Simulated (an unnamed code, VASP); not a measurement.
**One calculation of Zn2C, two programs**

Contents of POSCAR:

```
Zn2C
1.0
    0.0000000000      2.6991126314      2.5337605148
    2.6991126314      0.0000000000      2.5337605148
    2.6991126314      2.6991126314      0.0000000000
C Zn
1 2
Direct
    0.0000000000      0.0000000000      0.0000000000
    0.2500000000      0.2500000000      0.2500000000
    0.7500000000      0.7500000000      0.7500000000
```

Contents of INCAR.step1:

```
SYSTEM = Zn2C
ALGO = Normal
EDIFF = 1E-5
ENCUT = 660
GGA = PE
GGA_COMPAT = .FALSE.
ISMEAR = -1
LASPH = .TRUE.
LCHARG = .FALSE.
LREAL = .FALSE.
LWAVE = .TRUE.
NBANDS = 21
NELM = 120
PREC = Accurate
SIGMA = 0.02
```

INCAR.step2

```
SYSTEM = Zn2C
ALGO = Normal
EDIFF = 1E-6
ENCUT = 660
GGA_COMPAT = .FALSE.
ISIF = 2
ISMEAR = -1
ISTART = 1
LASPH = .TRUE.
LCHARG = .FALSE.
LMIXTAU = .TRUE.
LREAL = .FALSE.
LWAVE = .FALSE.
METAGGA = R2SCAN
NBANDS = 21
NELM = 120
PREC = Accurate
SIGMA = 0.02
```

File KPOINTS:

```
k-points
0
G
  8 8 8
  0 0 0
```

Input for the unnamed code:

```yaml
crystal:
  lattice:
    - [0.0, 2.6991126314, 2.5337605148]
    - [2.6991126314, 0.0, 2.5337605148]
    - [2.6991126314, 2.6991126314, 0.0]
  atoms:
    - { symbol: C, position: [0.0, 0.0, 0.0] }
    - { symbol: Zn, position: [0.25, 0.25, 0.25] }
    - { symbol: Zn, position: [0.75, 0.75, 0.75] }
kpoints:
  mp_grid: { grid: [8, 8, 8] }
  band_path:
    path:
      - [0.0, 0.0, 0.0]
      - [0.5, 0.0, 0.5]
      - [0.625, 0.25, 0.625]
      - [0.375, 0.375, 0.75]
      - [0.5, 0.5, 0.5]
      - [0.5, 0.25, 0.75]
      - [-0.031087, 0.0, -0.031087]
      - [-0.026042, -0.019857, -0.045898]
    npoints: 1
hamiltonian:
  xc: r2scan
scf:
  occupations: { method: fermi_dirac, width: 0.02 }
  n_extra_bands: 4
output:
  forces: true
  stress: true
  eigenvalues: true
  write_density: true
  write_potential: true
  elf: true
  volumetric_format: npy
```

Change from the starting cell: epitaxial_xy strain +4.7%.

Alike in both runs: task single point; functional r2SCAN; k mesh 8 × 8 × 8; occupations fermi-dirac, width 0.02 eV; no spin polarisation.

```csv
,VASP,unnamed code
version,VASP 6.6.1,unnamed code
potentials or method,"VASP PAW PBE potentials, release 64 (C, Zn)","plane waves, PAW"
plane-wave cutoff (eV),660,500
valence electrons in the cell,28,28
```

The unnamed code gave:

| Item | Value |
| --- | --- |
| pressure (GPa) | -8.9 |
| traceless stress, the component that is largest in VASP (GPa) | 8.89 |

Q: Which values does VASP return?

A: Pressure (GPa): -8.6; traceless stress, the component that is largest in VASP (GPa): 9.00.

VASP's potentials were made for PBE, not for r2SCAN.

Cost of the runs:

|  | unnamed code | VASP |
| --- | --- | --- |
| wall time | 4.5 s | not given |
| run on | 4 threads | 1 core |
| processor | Arm Neoverse N1 | Intel Xeon 8259CL |
| launch command | `dft run input.yaml --threads 4 --pin off --max-ram 3686MiB --backend cpu --events-out ev --progress --plain --runs-dir out` | `mpirun -np 1 vasp_std > vasp.out` |

Each time is that of a single run on a host shared with other jobs, which can slow it. A time includes anything else that the run computed. The unnamed code was a development build. These times show the scale of the cost.
